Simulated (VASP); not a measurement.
# As in VASP: single point with PBE+D3(BJ)

Aim: the single point of As with PBE+D3(BJ).

Program: VASP 6.6.1. These are calculated values, not measurements. Logs are shortened: lines on timing, memory, paths and dates and some standing lists are left out, and cuts for length are marked.

**1. The cell of the first run**

The cell holds a slab with vacuum, 2 atoms: a = 3.594 Å, b = 3.594 Å, c = 22.480 Å, α = 90.00°, β = 90.00°, γ = 120.00°.

**2. Single point, PBE+D3(BJ)**

Input file INCAR:

```
  ALGO = Normal
  DIPOL = 0.5 0.5 0.627
  EDIFF = 1E-6
  ENCUT = 400
  GGA = PE
  GGA_COMPAT = F
  IDIPOL = 3
  ISIF = 2
  ISMEAR = 0
  IVDW = 12
  LASPH = T
  LCHARG = F
  LDIPOL = T
  LREAL = F
  LWAVE = F
  NBANDS = 12
  NELM = 120
  NELMDL = -8
  PREC = Accurate
  SIGMA = 0.04
```

Input file KPOINTS:

```
k-points
0
Gamma
  12 12 1
```

Input file POSCAR:

```
As
1.0
    3.5941797334      0.0000000000      0.0000000000
   -1.7970898667      3.1126509549      0.0000000000
    0.0000000000      0.0000000000     22.4800000000
As
2
Direct
    0.3333333333      0.6666666667      0.5962376683
    0.0000000000      0.0000000000      0.6579042915
```

Potentials or basis: VASP PAW PBE potentials, release 64 (As).

Command:

```console
cat potpaw_PBE.64/As/POTCAR > POTCAR
mpirun -np 1 vasp_std > vasp.out
```

OUTCAR:

```text
EDIFF = 1E-6
   ENCUT = 400
   GGA = PE
   ISIF = 2
   ISMEAR = 0
   IVDW = 12
   LASPH = T
   LREAL = F
   NELM = 120
   NELMDL = -8
   PREC = Accurate
 IVDW          = 12

 ion  position               nearest neighbor table
   1  0.333  0.667  0.596-   2 2.50   2 2.50   2 2.50
   2  0.000  0.000  0.658-   1 2.50   1 2.50   1 2.50

  LATTYP: Found a hexagonal cell.
 ALAT       =     3.5941797334
 C/A-ratio  =     6.2545564405

  Lattice vectors:

 A1 = (   3.5941797334,   0.0000000000,   0.0000000000)
 A2 = (  -1.7970898667,   3.1126509549,   0.0000000000)
 A3 = (   0.0000000000,   0.0000000000,  22.4800000000)

Analysis of symmetry for initial positions (statically):
=====================================================================
 Subroutine PRICEL returns:
 Original cell was already a primitive cell.

 Routine SETGRP: Setting up the symmetry group for a
 hexagonal supercell.

 Subroutine GETGRP returns: Found 12 space group operations
 (whereof  6 operations were pure point group operations)
 out of a pool of 24 trial point group operations.

The static configuration has the point symmetry C_3v.
 The point group associated with its full space group is D_3d.

Analysis of symmetry for dynamics (positions and initial velocities):
=====================================================================
 Subroutine PRICEL returns:
 Original cell was already a primitive cell.

 Routine SETGRP: Setting up the symmetry group for a
 hexagonal supercell.

 Subroutine GETGRP returns: Found 12 space group operations
 (whereof  6 operations were pure point group operations)
 out of a pool of 24 trial point group operations.

The dynamic configuration has the point symmetry C_3v.
 The point group associated with its full space group is D_3d.

 Subroutine INISYM returns: Found 12 space group operations
 (whereof  6 operations are pure point group operations),
 and found     1 'primitive' translations

----------------------------------------------------------------------------------------

                                     Primitive cell

  volume of cell :     251.4934

  direct lattice vectors                    reciprocal lattice vectors
     3.594179733  0.000000000  0.000000000     0.278227600  0.160634780  0.000000000
    -1.797089867  3.112650955  0.000000000     0.000000000  0.321269559  0.000000000
     0.000000000  0.000000000 22.480000000     0.000000000  0.000000000  0.044483986

  length of vectors
     3.594179733  3.594179733 22.480000000     0.321269559  0.321269559  0.044483986

  position of ions in fractional coordinates (direct lattice)
     0.333333333  0.666666667  0.596237668
     0.000000000  0.000000000  0.657904292

  ion indices of the primitive-cell ions
   primitive index   ion index
                 1           1
                 2           2

----------------------------------------------------------------------------------------

 KPOINTS: k-points

Automatic generation of k-mesh.
 Grid dimensions read from file:
 generate k-points for:   12   12    1

 Generating k-lattice:

  Cartesian coordinates                     Fractional coordinates (reciprocal lattice)
     0.023185633  0.013386232  0.000000000     0.083333333 -0.000000000  0.000000000
     0.000000000  0.026772463  0.000000000     0.000000000  0.083333333  0.000000000
     0.000000000  0.000000000  0.044483986     0.000000000  0.000000000  1.000000000

  Length of vectors
     0.026772463  0.026772463  0.044483986

  Shift w.r.t. Gamma in fractional coordinates (k-lattice)
     0.000000000  0.000000000  0.000000000

 Subroutine IBZKPT returns following result:
 ===========================================

 Found     19 irreducible k-points:

 Following reciprocal coordinates:
            Coordinates               Weight
  0.000000  0.000000  0.000000      1.000000
  0.083333 -0.000000  0.000000      6.000000
  0.166667  0.000000  0.000000      6.000000
  0.250000 -0.000000  0.000000      6.000000
  0.333333  0.000000  0.000000      6.000000
  0.416667 -0.000000  0.000000      6.000000
[... 11 lines left out ...]
  0.333333  0.250000  0.000000     12.000000
  0.333333  0.333333  0.000000      2.000000
   k-points           NKPTS =     19   k-points in BZ     NKDIM =     19   number of bands    NBANDS=     12
   number of dos      NEDOS =    301   number of ions     NIONS =      2
   total plane-waves  NPLWV =  86400
   dimension x,y,z NGX =    24 NGY =   24 NGZ =  150
   dimension x,y,z NGXF=    48 NGYF=   48 NGZF=  300
   ions per type =               2
   NGX,Y,Z   is equivalent  to a cutoff of  11.10, 11.10, 11.09 a.u.
   NGXF,Y,Z  is equivalent  to a cutoff of  22.20, 22.20, 22.19 a.u.
 SYSTEM =  unknown system
   PREC   = accura    normal or accurate (medium, high low for compatibility)
   ISTART =      0    job   : 0-new  1-cont  2-samecut
   ICHARG =      2    charge: 1-file 2-atom 10-const
   ISPIN  =      1    spin polarized calculation?
   LNONCOLLINEAR =      F non collinear calculations
   LSORBIT =      F    spin-orbit coupling
   LASPH  =      T    aspherical Exc in radial PAW
   ENCUT  =  400.0 eV  29.40 Ry    5.42 a.u.   5.86  5.86 36.66*2*pi/ulx,y,z
   NELM   =    120;   NELMIN=  2; NELMDL= -8     # of ELM steps
   EDIFF  = 0.1E-05   stopping-criterion for ELM
   LREAL  =      F    real-space projection
   EDIFFG = 0.1E-04   stopping-criterion for IOM
   NSW    =      0    number of steps for IOM
   IBRION =     -1    ionic relax: 0-MD 1-quasi-New 2-CG
   NFREE  =      0    steps in history (QN), initial steepest desc. (CG)
   ISIF   =      2    stress and relaxation
   ISYM   =      2    0-nonsym 1-usesym 2-fastsym
   POTIM  = 0.5000    time-step for ionic-motion
   TEBEG  =    0.0;   TEEND  =   0.0 temperature during run
   PSTRESS=    0.0 pullay stress
   NELECT =      10.0000    total number of electrons
   NUPDOWN=      -1.0000    fix difference up-down
   EMIN   =  10.00;   EMAX   =-10.00  energy-range for DOS
   EFERMI =   0.00;   METHOD = LEGACY
   ISMEAR =     0;   SIGMA  =   0.04  broadening in eV -4-tet -1-fermi 0-gaus
   EFERMI_NEDOS =   21; number of points for ismear=-14 and -15
   IALGO  =     38    algorithm
   IMIX   =      4    mixing-type and parameters
     AMIX     =   0.40;   BMIX     =  1.00
     AMIX_MAG =   1.60;   BMIX_MAG =  1.00
  volume/ion in A,a.u.               =     125.75       848.58
  Fermi-wavevector in a.u.,A,eV,Ry     =   0.558769  1.055921  4.248056  0.312223
  Thomas-Fermi vector in A             =   1.593934
   LORBIT       =      0    0 simple, 1 ext, 2 COOP (PROOUT), +10 PAW based schemes
   GGA     = PE    functional components
   LHFCALC =     F    Hartree Fock is set to
   AEXX    =    0.0000 exact exchange contribution
   IVDW    =    12    specifies the selected vdW correction
   LEPSILON=     F    determine dielectric tensor
   LRPA    =     F    only Hartree local field effects (RPA)
 non-spin polarized calculation
 Gauss-broadening in eV      SIGMA  =   0.04
  energy-cutoff  :      400.00
  volume of cell :      251.49
 maximum number of plane-waves:      4600
 NGX is ok and might be reduce to    24

 number of electron      10.0000000 magnetization

 dipolmoment           0.000000      0.000000     -0.000000 electrons x Angstroem

 number of electron       9.9999997 magnetization

 dipolmoment           0.000000      0.000000      0.000000 electrons x Angstroem

 Free energy of the ion-electron system (eV)
  ---------------------------------------------------
  ext. energy  EPLUGINS =         0.00000000
  ---------------------------------------------------
  free energy    TOTEN  =        -9.33141439 eV

  energy without entropy =       -9.33141439  energy(sigma->0) =       -9.33141439

 E-fermi :  -3.4736     XC(G=0):  -2.3350

 val. band max:       -3.7105859442   @ k =   0.0000   0.0000   0.0000
 cond. band min:      -2.0723359234   @ k =   0.3333   0.0000   0.0000
 fundamental gap:      1.6382500207
 Fermi energy:        -3.4735630499

 k-point     1 :       0.0000    0.0000    0.0000
  band No.  band energies     occupation
      1     -17.2429      2.00000
      2     -10.8437      2.00000
      3      -4.2325      2.00000
      4      -3.7106      2.00000
      5      -3.7106      2.00000
      6      -1.7271      0.00000
      7      -0.1733      0.00000
      8      -0.1733      0.00000
      9       1.1634      0.00000
     10       1.3993      0.00000
     11       1.9967      0.00000
     12       2.4294      0.00000

 k-point     2 :       0.0833   -0.0000    0.0000
  band No.  band energies     occupation
      1     -17.1498      2.00000
      2     -10.8303      2.00000
      3      -4.6098      2.00000
      4      -4.1871      2.00000
      5      -3.9193      2.00000
      6      -1.1038      0.00000
      7      -0.2791      0.00000
      8       0.0423      0.00000
      9       1.2953      0.00000
     10       1.5101      0.00000
     11       2.1036      0.00000
     12       2.5405      0.00000

 k-point     3 :       0.1667    0.0000    0.0000
  band No.  band energies     occupation
      1     -16.8735      2.00000
      2     -10.8390      2.00000
      3      -5.9392      2.00000
      4      -4.3817      2.00000
      5      -4.0892      2.00000
      6      -1.4233      0.00000
      7       0.4211      0.00000
      8       0.4676      0.00000
      9       1.6283      0.00000
     10       1.8509      0.00000
     11       2.4150      0.00000
     12       2.8571      0.00000
[... 211 lines left out ...]
 k-point    18 :       0.3333    0.2500    0.0000
  band No.  band energies     occupation
      1     -14.2956      2.00000
      2     -13.0598      2.00000
      3      -7.8781      2.00000
      4      -6.1553      2.00000
      5      -5.2345      2.00000
      6      -1.4235      0.00000
      7       0.4419      0.00000
      8       1.0237      0.00000
      9       4.0518      0.00000
     10       4.6814      0.00000
     11       4.8978      0.00000
     12       5.3692      0.00000

 k-point    19 :       0.3333    0.3333    0.0000
  band No.  band energies     occupation
      1     -13.6621      2.00000
      2     -13.6621      2.00000
      3      -8.1122      2.00000
      4      -5.6749      2.00000
      5      -5.6749      2.00000
      6      -1.6701      0.00000
      7       0.9260      0.00000
      8       0.9260      0.00000
      9       4.4033      0.00000
     10       5.2414      0.00000
     11       5.2414      0.00000
     12       6.0202      0.00000

------------------------ aborting loop because EDIFF is reached ----------------------------------------

 vacuum level on the upper side and lower side of the slab       (xc-potential included)        -0.008        -0.008

 Edisp (eV)   -0.41855

 E8    (eV) :    -0.1899

  FORCE on cell =-STRESS in cart. coord.  units (eV):
  Direction    XX          YY          ZZ          XY          YZ          ZX
  --------------------------------------------------------------------------------------
  -------------------------------------------------------------------------------------
  Total      -0.17854    -0.17854     0.21527     0.00000     0.00000     0.00000
  in kB      -1.13741    -1.13741     1.37139     0.00000     0.00000     0.00000
  external pressure =       -0.30 kB  Pullay stress =        0.00 kB

 VOLUME and BASIS-vectors are now :
 -----------------------------------------------------------------------------
  energy-cutoff  :      400.00
  volume of cell :      251.49
      direct lattice vectors                 reciprocal lattice vectors
     3.594179733  0.000000000  0.000000000     0.278227600  0.160634780  0.000000000
    -1.797089867  3.112650955  0.000000000     0.000000000  0.321269559  0.000000000
     0.000000000  0.000000000 22.480000000     0.000000000  0.000000000  0.044483986

 POSITION                                       TOTAL-FORCE (eV/Angst)
 -----------------------------------------------------------------------------------
     -0.00000      2.07510     13.40342        -0.000000      0.000000     -0.161200
      0.00000      0.00000     14.78969         0.000000      0.000000      0.161200
 -----------------------------------------------------------------------------------
    total drift:                                0.000000     -0.000000      0.000003

  FREE ENERGIE OF THE ION-ELECTRON SYSTEM (eV)
  ---------------------------------------------------
  free  energy   TOTEN  =        -9.7499597246 eV

  energy  without entropy=       -9.7499597246  energy(sigma->0) =       -9.74995972

 vacuum level on the upper side and lower side of the slab         1.668         1.668
```

It took 57 s on 1 thread of Intel Xeon 8481C, shared host; peak memory 0.28 GiB.

Results:

- Free energy: -9.7500 eV
- Largest force: 0.161 eV/Å
- Band gap on the k mesh: 1.64 eV (least direct gap 1.98 eV)
- Dispersion energy per atom: -0.209 eV

Forces on the atoms (eV/Å):
```
As   0.000  0.000 -0.161
As   0.000  0.000  0.161
```

Levels at points of the mesh, in eV from the valence-band top:
```
           k point  band 1  band 2  band 3  band 4  band 5  band 6  band 7  band 8  band 9  band 10
(0.00, 0.00, 0.00)  -13.53   -7.13   -0.52    0.00    0.00    1.98    3.54    3.54    4.87     5.11
(0.50, 0.00, 0.00)  -11.07   -9.12   -3.39   -1.90   -1.55    1.98    3.19    4.59    6.31     8.34
```
